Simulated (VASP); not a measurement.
# Al27Cu in VASP: single point with PBE

Aim: the single point of Al27Cu with PBE.

Program: VASP 6.6.1. These are calculated values, not measurements. Logs are shortened: lines on timing, memory, paths and dates and some standing lists are left out, and cuts for length are marked.

## (1) The cell of the first run

The cell holds a slab with vacuum, 28 atoms: a = 5.715 Å, b = 5.715 Å, c = 25.998 Å, α = 90.00°, β = 90.00°, γ = 120.00°.

## (2) Single point, PBE

INCAR

```
  PREC = Accurate
  ENCUT = 520
  EDIFF = 1E-6
  ISMEAR = 1
  SIGMA = 0.1
  LREAL = F
  LASPH = T
  NELM = 120
  ALGO = Normal
  ISIF = 2
  LWAVE = F
  LCHARG = F
  LDIPOL = T
  IDIPOL = 3
  DIPOL = 0.5 0.5 0.500
  GGA = PE
  NBANDS = 66
  GGA_COMPAT = F
  NELMDL = -8
```

KPOINTS

```
regular mesh
0
Gamma
  6 6 1
```

POSCAR

```
Al27Cu
1.0
    5.7145624452      0.0000000290      0.0000000000
   -2.8572812477      4.9489562345      0.0000000000
    0.0000000000      0.0000000000     25.9977736621
Al Cu
27 1
Direct
    0.0000000000      0.0000000000      0.2333769775
   -0.0003110793      0.4998444603      0.2331368647
    0.5001555397      1.0003110793      0.2331368647
    0.5001555397      0.4998444603      0.2331368647
    0.3335171061      0.1667585530      0.3229806630
    0.3333333333      0.6666666667      0.3229605165
    0.8332414470      0.1667585530      0.3229806630
    0.8332414470      0.6664828939      0.3229806630
    0.6666666667      0.3333333333      0.4114054470
    0.6665521586      0.8332760793      0.4116105262
    0.1667239207      0.3334478414      0.4116105262
    0.1667239207      0.8332760793      0.4116105262
   -0.0001763074      0.4999118463      0.5005136004
    0.0000000000      0.0000000000      0.5002394560
    0.5000881537      0.4999118463      0.5005136004
    0.5000881537      0.0001763074      0.5005136004
    0.3333333333      0.6666666667      0.5890915783
    0.3327304861      0.1663652431      0.5894412339
    0.8336347569      0.6672695139      0.5894412339
    0.8336347569      0.1663652431      0.5894412339
    0.6651864161      0.8325932080      0.6780837132
    0.6666666667      0.3333333333      0.6766341708
    0.1674067920      0.8325932080      0.6780837132
    0.1674067920      0.3348135839      0.6780837132
   -0.0020232125      0.4989883937      0.7675415214
    0.5010116063      0.0020232125      0.7675415214
    0.5010116063      0.4989883937      0.7675415214
    0.0000000000      0.0000000000      0.7563442871
```

Potentials or basis: VASP PAW PBE potentials, release 64 (Al, Cu).

On the command line:

```console
$ cat potpaw_PBE.64/Al/POTCAR potpaw_PBE.64/Cu/POTCAR > POTCAR
$ mpirun -np 1 vasp_std > vasp.out
```

OUTCAR:

```text
PREC = Accurate
   ENCUT = 520
   EDIFF = 1E-6
   ISMEAR = 1
   LREAL = F
   LASPH = T
   NELM = 120
   ISIF = 2
   GGA = PE
   NELMDL = -8

 ion  position               nearest neighbor table
   1  0.000  0.000  0.233-   7 2.85   8 2.85   5 2.85   2 2.86   3 2.86   4 2.86   4 2.86   2 2.86
                             3 2.86
   2  1.000  0.500  0.233-   3 2.85   4 2.85   1 2.86   1 2.86   7 2.86   8 2.86   3 2.86   4 2.86
                             6 2.86
   3  0.500  0.000  0.233-   4 2.85   2 2.85   1 2.86   1 2.86   5 2.86   7 2.86   4 2.86   2 2.86
                             6 2.86
   4  0.500  0.500  0.233-   3 2.85   2 2.85   1 2.86   1 2.86   5 2.86   8 2.86   3 2.86   2 2.86
                             6 2.86
   5  0.334  0.167  0.323-   9 2.83  12 2.83  11 2.83   1 2.85   8 2.86   7 2.86   6 2.86   6 2.86
                             4 2.86   3 2.86   8 2.86   7 2.86
   6  0.333  0.667  0.323-  12 2.83  11 2.83  10 2.83   5 2.86   8 2.86   7 2.86   7 2.86   5 2.86
                             8 2.86   3 2.86   2 2.86   4 2.86
   7  0.833  0.167  0.323-   9 2.83  10 2.83  11 2.83   1 2.85   8 2.86   5 2.86   6 2.86   6 2.86
                             2 2.86   3 2.86   8 2.86   5 2.86
   8  0.833  0.666  0.323-   9 2.83  12 2.83  10 2.83   1 2.85   7 2.86   5 2.86   6 2.86   6 2.86
                             2 2.86   4 2.86   7 2.86   5 2.86
   9  0.667  0.333  0.411-   8 2.83   7 2.83   5 2.83  16 2.84  13 2.84  15 2.84  10 2.86  11 2.86
[... 25 lines left out ...]
  22  0.667  0.333  0.677-  20 2.81  19 2.81  18 2.81  21 2.86  21 2.86  23 2.86  23 2.86  24 2.86
                            24 2.86  26 2.88  27 2.88  25 2.88
  23  0.167  0.833  0.678-  28 2.62  18 2.84  19 2.84  17 2.84  24 2.84  21 2.84  25 2.85  26 2.85
                            22 2.86  22 2.86  24 2.87  21 2.87
  24  0.167  0.335  0.678-  28 2.62  18 2.84  20 2.84  17 2.84  23 2.84  21 2.84  25 2.85  27 2.85
                            22 2.86  22 2.86  23 2.87  21 2.87
  25  0.998  0.499  0.768-  26 2.84  27 2.84  23 2.85  24 2.85  28 2.87  28 2.87  26 2.87  27 2.87
                            22 2.88
  26  0.501  0.002  0.768-  27 2.84  25 2.84  21 2.85  23 2.85  28 2.87  28 2.87  27 2.87  25 2.87
                            22 2.88
  27  0.501  0.499  0.768-  26 2.84  25 2.84  21 2.85  24 2.85  28 2.87  28 2.87  26 2.87  25 2.87
                            22 2.88
  28  0.000  0.000  0.756-  24 2.62  21 2.62  23 2.62  25 2.87  26 2.87  27 2.87  27 2.87  25 2.87
                            26 2.87

  LATTYP: Found a hexagonal cell.
 ALAT       =     5.7145624452
 C/A-ratio  =     4.5493900734

  Lattice vectors:

 A1 = (   5.7145624452,   0.0000000290,   0.0000000000)
 A2 = (  -2.8572812477,   4.9489562345,   0.0000000000)
 A3 = (   0.0000000000,   0.0000000000,  25.9977736621)

Analysis of symmetry for initial positions (statically):
=====================================================================
 Subroutine PRICEL returns:
 Original cell was already a primitive cell.

 Routine SETGRP: Setting up the symmetry group for a
 hexagonal supercell.

 Subroutine GETGRP returns: Found  6 space group operations
 (whereof  6 operations were pure point group operations)
 out of a pool of 24 trial point group operations.

The static configuration has the point symmetry C_3v.

Analysis of symmetry for dynamics (positions and initial velocities):
=====================================================================
 Subroutine PRICEL returns:
 Original cell was already a primitive cell.

 Routine SETGRP: Setting up the symmetry group for a
 hexagonal supercell.

 Subroutine GETGRP returns: Found  6 space group operations
 (whereof  6 operations were pure point group operations)
 out of a pool of 24 trial point group operations.

The dynamic configuration has the point symmetry C_3v.

 Subroutine INISYM returns: Found  6 space group operations
 (whereof  6 operations are pure point group operations),
 and found     1 'primitive' translations

----------------------------------------------------------------------------------------

                                     Primitive cell

  volume of cell :     735.2461

  direct lattice vectors                    reciprocal lattice vectors
     5.714562445  0.000000029  0.000000000     0.174991525  0.101031405  0.000000000
    -2.857281248  4.948956234  0.000000000    -0.000000001  0.202062809  0.000000000
     0.000000000  0.000000000 25.997773662     0.000000000  0.000000000  0.038464832

  length of vectors
     5.714562445  5.714562445 25.997773662     0.202062809  0.202062809  0.038464832

  position of ions in fractional coordinates (direct lattice)
     0.000000000  0.000000000  0.233376978
     0.999688921  0.499844460  0.233136865
     0.500155540  0.000311079  0.233136865
     0.500155540  0.499844460  0.233136865
     0.333517106  0.166758553  0.322980663
     0.333333333  0.666666667  0.322960516
[... 20 lines left out ...]
     0.501011606  0.498988394  0.767541521
     0.000000000  0.000000000  0.756344287

  ion indices of the primitive-cell ions
   primitive index   ion index
                 1           1
                 2           2
                 3           3
                 4           4
                 5           5
                 6           6
[... 20 lines left out ...]
                27          27
                28          28

----------------------------------------------------------------------------------------

 KPOINTS: regular mesh

Automatic generation of k-mesh.
 Grid dimensions read from file:
 generate k-points for:    6    6    1

 Generating k-lattice:

  Cartesian coordinates                     Fractional coordinates (reciprocal lattice)
     0.029165254  0.016838568  0.000000000     0.166666667  0.000000000  0.000000000
    -0.000000000  0.033677135  0.000000000     0.000000000  0.166666667  0.000000000
     0.000000000  0.000000000  0.038464832     0.000000000  0.000000000  1.000000000

  Length of vectors
     0.033677135  0.033677135  0.038464832

  Shift w.r.t. Gamma in fractional coordinates (k-lattice)
     0.000000000  0.000000000  0.000000000

 Subroutine IBZKPT returns following result:
 ===========================================

 Found      7 irreducible k-points:

 Following reciprocal coordinates:
            Coordinates               Weight
  0.000000  0.000000  0.000000      1.000000
  0.166667 -0.000000  0.000000      6.000000
  0.333333  0.000000  0.000000      6.000000
  0.500000  0.000000  0.000000      3.000000
  0.166667  0.166667  0.000000      6.000000
  0.333333  0.166667  0.000000     12.000000
  0.333333  0.333333  0.000000      2.000000
   k-points           NKPTS =      7   k-points in BZ     NKDIM =      7   number of bands    NBANDS=     66
   number of dos      NEDOS =    301   number of ions     NIONS =     28
   total plane-waves  NPLWV = 451584
   dimension x,y,z NGX =    48 NGY =   48 NGZ =  196
   dimension x,y,z NGXF=    96 NGYF=   96 NGZF=  392
   ions per type =              27   1
   NGX,Y,Z   is equivalent  to a cutoff of  13.96, 13.96, 12.53 a.u.
   NGXF,Y,Z  is equivalent  to a cutoff of  27.93, 27.93, 25.07 a.u.
 SYSTEM =  unknown system
   PREC   = accura    normal or accurate (medium, high low for compatibility)
   ISTART =      0    job   : 0-new  1-cont  2-samecut
   ICHARG =      2    charge: 1-file 2-atom 10-const
   ISPIN  =      1    spin polarized calculation?
   LNONCOLLINEAR =      F non collinear calculations
   LSORBIT =      F    spin-orbit coupling
   LASPH  =      T    aspherical Exc in radial PAW
   ENCUT  =  520.0 eV  38.22 Ry    6.18 a.u.  10.63 10.63 48.34*2*pi/ulx,y,z
   NELM   =    120;   NELMIN=  2; NELMDL= -8     # of ELM steps
   EDIFF  = 0.1E-05   stopping-criterion for ELM
   LREAL  =      F    real-space projection
   EDIFFG = 0.1E-04   stopping-criterion for IOM
   NSW    =      0    number of steps for IOM
   IBRION =     -1    ionic relax: 0-MD 1-quasi-New 2-CG
   NFREE  =      0    steps in history (QN), initial steepest desc. (CG)
   ISIF   =      2    stress and relaxation
   ISYM   =      2    0-nonsym 1-usesym 2-fastsym
   POTIM  = 0.5000    time-step for ionic-motion
   TEBEG  =    0.0;   TEEND  =   0.0 temperature during run
   PSTRESS=    0.0 pullay stress
   NELECT =      92.0000    total number of electrons
   NUPDOWN=      -1.0000    fix difference up-down
   EMIN   =  10.00;   EMAX   =-10.00  energy-range for DOS
   EFERMI =   0.00;   METHOD = LEGACY
   ISMEAR =     1;   SIGMA  =   0.10  broadening in eV -4-tet -1-fermi 0-gaus
   EFERMI_NEDOS =   21; number of points for ismear=-14 and -15
   IALGO  =     38    algorithm
   IMIX   =      4    mixing-type and parameters
     AMIX     =   0.40;   BMIX     =  1.00
     AMIX_MAG =   1.60;   BMIX_MAG =  1.00
  volume/ion in A,a.u.               =      26.26       177.20
  Fermi-wavevector in a.u.,A,eV,Ry     =   0.818829  1.547362  9.122446  0.670481
  Thomas-Fermi vector in A             =   1.929525
   LORBIT       =      0    0 simple, 1 ext, 2 COOP (PROOUT), +10 PAW based schemes
   GGA     = PE    functional components
   LHFCALC =     F    Hartree Fock is set to
   AEXX    =    0.0000 exact exchange contribution
   IVDW    =     0    specifies the selected vdW correction
   LEPSILON=     F    determine dielectric tensor
   LRPA    =     F    only Hartree local field effects (RPA)
 non-spin polarized calculation
 Methfessel and Paxton  Order N= 1 SIGMA  =   0.10
  energy-cutoff  :      520.00
  volume of cell :      735.25
 maximum number of plane-waves:     19873
 NGX is ok and might be reduce to    48

 dipolmoment           0.000000      0.000000     -0.035572 electrons x Angstroem

 number of electron      91.9999993 magnetization

 dipolmoment           0.000000      0.000000      0.008156 electrons x Angstroem

 Free energy of the ion-electron system (eV)
  ---------------------------------------------------
  ext. energy  EPLUGINS =         0.00000000
  ---------------------------------------------------
  free energy    TOTEN  =      -102.06408175 eV

  energy without entropy =     -102.05453383  energy(sigma->0) =     -102.06089911

 E-fermi :   3.4897     XC(G=0):  -7.0679

 val. band max:        3.4804796701   @ k =   0.1667   0.1667   0.0000
 cond. band min:       3.5033818433   @ k =   0.1667  -0.0000   0.0000
 fundamental gap:      0.0229021731
 Fermi energy:         3.4896591557

 k-point     1 :       0.0000    0.0000    0.0000
  band No.  band energies     occupation
      1      -7.5471      2.00000
      2      -7.1400      2.00000
      3      -6.4686      2.00000
      4      -5.5869      2.00000
      5      -4.5196      2.00000
      6      -3.2367      2.00000
[... 416 lines left out ...]
     57       6.1389      0.00000
     58       6.1653      0.00000
 [bands above 58 left out]

------------------------ aborting loop because EDIFF is reached ----------------------------------------

 vacuum level on the upper side and lower side of the slab       (xc-potential included)        -0.262        -0.305

  FORCE on cell =-STRESS in cart. coord.  units (eV):
  Direction    XX          YY          ZZ          XY          YZ          ZX
  --------------------------------------------------------------------------------------
  -------------------------------------------------------------------------------------
  Total       -4.4650518     -4.4650518     -0.2137213     -0.0000000      0.0000000     -0.0000000
  in kB       -9.7298092     -9.7298092     -0.4657208     -0.0000000      0.0000000     -0.0000000
  external PRESSURE =      -6.6417797 kB  Pullay stress =       0.0000000 kB

 VOLUME and BASIS-vectors are now :
 -----------------------------------------------------------------------------
  energy-cutoff  :      520.00
  volume of cell :      735.25
      direct lattice vectors                 reciprocal lattice vectors
     5.714562445  0.000000029  0.000000000     0.174991525  0.101031405  0.000000000
    -2.857281248  4.948956234  0.000000000    -0.000000001  0.202062809  0.000000000
     0.000000000  0.000000000 25.997773662     0.000000000  0.000000000  0.038464832

 POSITION                                       TOTAL-FORCE (eV/Angst)
 -----------------------------------------------------------------------------------
      0.00000      0.00000      6.06728        -0.000000     -0.000000      0.007027
      4.28459      2.47371      6.06104         0.001587      0.000916      0.005581
      2.85728      0.00154      6.06104         0.000000     -0.001833      0.005581
      1.42997      2.47371      6.06104        -0.001587      0.000916      0.005581
      1.42943      0.82528      8.39678        -0.000433     -0.000250     -0.002452
     -0.00000      3.29930      8.39625        -0.000000      0.000000     -0.003227
[... 20 lines left out ...]
      1.43731      2.46947     19.95437        -0.000871      0.000503     -0.008780
      0.00000      0.00000     19.66327        -0.000000     -0.000000      0.016314
 -----------------------------------------------------------------------------------
    total drift:                               -0.000000     -0.000001     -0.000195

  FREE ENERGIE OF THE ION-ELECTRON SYSTEM (eV)
  ---------------------------------------------------
  free  energy   TOTEN  =      -102.0640817491 eV

  energy  without entropy=     -102.0545338296  energy(sigma->0) =     -102.06089911

 vacuum level on the upper side and lower side of the slab         7.260         7.208
```

Run time: 40 min. Hardware: 1 thread of Oxide Virtual Turin-like, shared host; peak memory 0.93 GiB.

What came out:

- Free energy: -102.0641 eV
- Largest force: 0.016 eV/Å
- Band gap on the k mesh: zero (bands 46 and 47 overlap by 0.98 eV)

Forces in eV/Å, atoms in the order of the input:
```
Al   0.000  0.000  0.007
Al   0.002  0.001  0.006
Al   0.000 -0.002  0.006
Al  -0.002  0.001  0.006
Al   0.000  0.000 -0.002
Al   0.000  0.000 -0.003
Al   0.000  0.000 -0.002
Al   0.000  0.001 -0.002
Al   0.000  0.000 -0.001
Al  -0.002 -0.001 -0.001
Al   0.000  0.002 -0.001
Al   0.002 -0.001 -0.001
Al   0.001  0.000  0.000
Al   0.000  0.000 -0.001
Al  -0.001  0.000  0.000
Al   0.000 -0.001  0.000
Al   0.000  0.000 -0.004
Al   0.002  0.001  0.000
Al   0.000 -0.002  0.000
Al  -0.002  0.001  0.000
Al   0.001  0.001 -0.001
Al   0.000  0.000  0.009
Al  -0.001  0.001 -0.001
Al   0.000 -0.002 -0.001
Al   0.001  0.001 -0.009
Al   0.000 -0.001 -0.009
Al  -0.001  0.001 -0.009
Cu   0.000  0.000  0.016
```

The gap in the log of VASP goes by the Fermi energy; the results here count the filled bands.